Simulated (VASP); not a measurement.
Write the native input for VASP 6.6.1 that does the following.

```
Task                   : single point
Functional             : LDA
Potentials or basis    : VASP PAW LDA potentials, release 64 (Cu, Au)
Cutoff                 : 600 eV
k mesh                 : 9 × 9 × 9
Occupations            : gaussian, width 0.15 eV
Spin                   : no spin polarisation
Dipole correction      : no
Further INCAR settings : ALGO = Normal; EDIFF = 1e-06; NBANDS = 18
```

The structure of CuAu lies in POSCAR:

```
CuAu
1.0
    1.4430568500      0.8331492600      4.2561707600
   -1.4430568500      0.8331492600      4.2561707600
    0.0000000000     -1.6662985200      4.2561707600
Cu Au
1 1
Direct
    0.5000000000      0.5000000000      0.5000000000
    0.0000000000      0.0000000000      0.0000000000
```

The input as run:

INCAR

```
  ALGO = Normal
  EDIFF = 1E-6
  ENCUT = 600
  GGA_COMPAT = False
  ISIF = 2
  ISMEAR = 0
  LASPH = True
  LCHARG = True
  LELF = True
  LREAL = False
  LVHAR = True
  LWAVE = False
  NBANDS = 18
  NELM = 120
  PREC = Accurate
  SIGMA = 0.15
```

KPOINTS

```
k-points
0
Gamma
  9 9 9
```

Potentials or basis: VASP PAW LDA potentials, release 64 (Cu, Au).

Command:

```console
$ cat potpaw_LDA.64/Cu/POTCAR potpaw_LDA.64/Au/POTCAR > POTCAR
$ mpirun -np 1 vasp_std > vasp.out
```

Results of the run:

The pressure is -12.3 GPa and the band gap on the k mesh is zero (bands 11 and 12 overlap by 4.01 eV).

Caveat: the cell stands under tension; spin-orbit coupling is left out, which moves the levels of the heavy elements.

Wall time 120 s on 1 thread of Intel Xeon 8481C (shared host), peak memory 0.25 GiB.
